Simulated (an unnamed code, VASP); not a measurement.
# TaN: VASP beside the unnamed code

```
Ta N
1.0
     0.00000    2.17900    2.13542
     2.17900    0.00000    2.13542
     2.17900    2.17900    0.00000
Ta N
1 1
Direct
  0.50000 0.50000 0.50000
  0.00000 0.00000 0.00000
```

Change from the starting cell: zz strain of -2 %, crystal datasets.

Alike in both runs: task electric field gradients; functional PBE; k mesh 9 × 9 × 9; occupations fermi-dirac, width 0.02 eV; no spin polarisation.

```csv
,VASP,unnamed code
version,VASP 6.6.1,unnamed code
potentials or method,"VASP PAW PBE potentials, release 64 (Ta_pv, N), cutoff 520 eV","all-electron PAW with datasets made for the crystal, scalar-relativistic"
```

|  | VASP | unnamed code | unnamed code less VASP |
| --- | --- | --- | --- |
| pressure (GPa) | 24.2 | 23.1 | -1.11 |
| traceless stress, the component that is largest in VASP (GPa) | 10.50 | 10.39 | -0.105 |
| size of Vzz on the site where it differs most (V/Å²) | 100.9 | 104.3 | +3.46 |

The unnamed code ran all-electron here, and VASP with PAW potentials.

Neither program's run includes spin-orbit coupling.

Time and hardware:

|  | VASP | unnamed code |
| --- | --- | --- |
| wall time | not given | 13 s |
| run on | 1 core | 1 thread |
| processor | Intel Xeon 8259CL | Intel Xeon Platinum 8488C (Sapphire Rapids) |
| launch command | `mpirun -np 1 vasp_std > vasp.out` | `dft run input.yaml --threads 1 --pin off --max-ram 3072MiB --backend cpu --events-out ev --progress --plain --runs-dir out` |

Each time is that of a single run on a host shared with other jobs, which can slow it. A run may also have computed things that aren't shown. The unnamed code was a development build.
